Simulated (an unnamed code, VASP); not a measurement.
# TiMoSe4: VASP beside the unnamed code

The input INCAR:

```
SYSTEM = TiMoSe4
PREC = Accurate
ENCUT = 600
EDIFF = 1E-6
ISMEAR = 0
SIGMA = 0.1
LREAL = .False.
LASPH = .True.
NELM = 150
ALGO = Normal
ISIF = 3
LWAVE = .False.
LCHARG = .False.
ISPIN = 2
MAGMOM = 1 1 0 0 0 0
LORBIT = 11
LMAXMIX = 4
GGA = PE
IBRION = 2
NSW = 90
EDIFFG = -0.04
```

File KPOINTS:

```
regular mesh
0
Gamma
  4 4 2
  0 0 0
```

POSCAR

```
TiMoSe4
1.0
    4.4288978300      0.0000000000      0.0000000000
    0.0000000000      4.4288978300      0.0000000000
    0.0000000000      0.0000000000      8.6570372100
Ti Mo Se
1 1 4
Direct
    0.5000000000      0.5000000000      0.5000000000
    0.0000000000      0.0000000000      0.5000000000
    0.5000000000      0.5000000000      0.2838694000
    0.5000000000      0.5000000000      0.7161306000
    0.0000000000      0.0000000000      0.2096679000
    0.0000000000      0.0000000000      0.7903321000
```

Input for the unnamed code:

```yaml
crystal:
  lattice:
    - [4.42889783, 0.0, 0.0]
    - [0.0, 4.42889783, 0.0]
    - [0.0, 0.0, 8.65703721]
  atoms:
    - { symbol: Ti, position: [0.5, 0.5, 0.5], spin: 1.0 }
    - { symbol: Mo, position: [0.0, 0.0, 0.5], spin: 1.0 }
    - { symbol: Se, position: [0.5, 0.5, 0.2838694] }
    - { symbol: Se, position: [0.5, 0.5, 0.7161306] }
    - { symbol: Se, position: [0.0, 0.0, 0.2096679] }
    - { symbol: Se, position: [0.0, 0.0, 0.7903321] }
basis:
  ecutwfc: 420
kpoints:
  mp_grid: { grid: [4, 4, 2] }
hamiltonian:
  xc: pbe
scf:
  occupations: { method: gaussian, width: 0.1 }
  lower_state_search: "off"
output:
  forces: true
  stress: true
  eigenvalues: true
  populations: true
magnetization:
  spin_polarized: true
relax:
  adjacent_minimum: "off"
  f_tol: 0.04
  max_steps: 70
  cell: { stress_tol: 0.4 }
```

Alike in both runs: task relaxation of cell and atoms; functional PBE; k mesh 4 × 4 × 2; occupations gaussian, width 0.1 eV; collinear spin.

|  | VASP | unnamed code |
| --- | --- | --- |
| version | VASP 6.6.1 | unnamed code |
| potentials or method | VASP PAW PBE potentials, release 64 (Ti_sv, Mo_sv, Se), cutoff 600 eV | scalar-relativistic, plane waves, PAW |
| valence electrons in the cell | 50 | 90 |

|  | VASP | unnamed code | unnamed code less VASP |
| --- | --- | --- | --- |
| gap on the k mesh at the Fermi level, each at its own relaxed structure (eV) | none | none | - |
| net moment per atom (μB) | 0.00 | 0.00 | 0.000 |
| relaxed volume (Å³/atom) | 23.61 | 23.66 | +0.050 |
| relaxed length of the cell vector where the two differ most in proportion (Å) | 9.535 | 9.550 | +0.0150 |

A gap of «none» marks a metal or a gap that the smearing closes. VASP's potentials hold 50 valence electrons a cell and the unnamed code's 90, so a difference there can come from the potentials and not from the codes. The unnamed code's warnings: seeded moment not kept.

The k mesh is coarse, so the values compare programs but aren't converged. Noted on VASP's run: the volume moved by over 15 %.

Time and hardware:

- unnamed code: 5.5 min of wall time on 1 thread of an Intel Xeon Platinum 8259CL (Skylake/Cascade Lake), started by `dft run input.yaml --threads 1 --pin off --max-ram 2560MiB --backend cpu --events-out ev --progress --plain --runs-dir out`.

Each time is that of a single run on a shared host, so it is rough. The unnamed code's time covers its whole relaxation, of 9 steps. The unnamed code was a development build. These times show the scale of the cost.
